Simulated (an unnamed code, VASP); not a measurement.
**Ga: VASP beside the unnamed code**

The input POSCAR:

```
Ga
1.0
    3.0627912794      0.0000000000      0.0000000000
   -1.5313956397      2.6524550544      0.0000000000
    0.0000000000      0.0000000000      9.5216141422
Ga
4
Direct
    0.0000000000      0.0000000000      1.0000000000
    0.0000000000      0.0000000000      0.5000000000
    0.3333333333      0.6666666667      0.2500000000
    0.6666666667      0.3333333333      0.7500000000
```

Contents of INCAR.step1:

```
PREC = Accurate
ENCUT = 520
ISMEAR = -1
SIGMA = 0.1
LREAL = False
LASPH = True
NELM = 60
NBANDS = 34
GGA = PE
ALGO = Normal
EDIFF = 1E-4
LWAVE = True
LCHARG = False
```

File INCAR.step2:

```
PREC = Accurate
ENCUT = 520
EDIFF = 1E-7
ISMEAR = -1
SIGMA = 0.1
LREAL = False
LASPH = True
NELM = 60
ALGO = Normal
ISIF = 2
LWAVE = False
LCHARG = True
METAGGA = R2SCAN
LMIXTAU = True
LELF = True
LVHAR = True
NBANDS = 34
ISTART = 1
```

Contents of KPOINTS:

```
Automatic mesh
0
Gamma
  14 14 4
```

Input for the unnamed code:

```yaml
crystal:
  lattice:
    - [3.0627912794, 0.0, 0.0]
    - [-1.5313956397, 2.6524550544, 0.0]
    - [0.0, 0.0, 9.5216141422]
  atoms:
    - { symbol: Ga, position: [0.0, 0.0, 1.0] }
    - { symbol: Ga, position: [0.0, 0.0, 0.5] }
    - { symbol: Ga, position: [0.3333333333, 0.6666666667, 0.25] }
    - { symbol: Ga, position: [0.6666666667, 0.3333333333, 0.75] }
hamiltonian:
  xc: r2scan
  pseudopotentials:
    kind: paw
    paw:
      Ga: "pseudopotentials/Ga.paw"
basis:
  ecutwfc: 500
  fft_grid_basis: typed
kpoints:
  mp_grid: { grid: [14, 14, 4], shift: [0, 0, 0] }
magnetization:
  spin_polarized: false
scf:
  occupations: { method: fermi_dirac, width: 0.1 }
  lower_state_search: "off"
output:
  stress: true
  write_density: true
  write_potential: true
  elf: true
  volumetric_format: npy
```

Alike in both runs: task single point; functional r2SCAN; k mesh 14 × 14 × 4; occupations fermi-dirac, width 0.1 eV; no spin polarisation.

|  | VASP | unnamed code |
| --- | --- | --- |
| version | VASP 6.6.1 | unnamed code |
| potentials or method | VASP PAW PBE potentials, release 64 (Ga_d) | plane waves (500 eV) with PAW, scalar-relativistic |
| plane-wave cutoff (eV) | 520 | 500 |
| valence electrons in the cell | 52 | 52 |

VASP gave:

| Item | Value |
| --- | --- |
| pressure (GPa) | -3.6 |
| traceless stress, the component that is largest in VASP (GPa) | -0.42 |

Q: Which values does the unnamed code return?

A: Pressure (GPa): -3.5; traceless stress, the component that is largest in VASP (GPa): -0.45.

VASP's potentials were made for PBE, not for r2SCAN. The functional is the same, so the differences come from potentials, cutoffs and numerics.

Run times:

- unnamed code: 36 s of wall time on 1 thread of an Intel Xeon Platinum 8259CL (Skylake/Cascade Lake), started by `dft run input.yaml --threads 1 --pin off --max-ram 3584MiB --backend cpu --events-out ev --progress --plain --runs-dir out`.

Each time is that of a single run on a host shared with other jobs, which can slow it. A run may also have computed things that aren't shown. The unnamed code was a development build. These times show the scale of the cost.
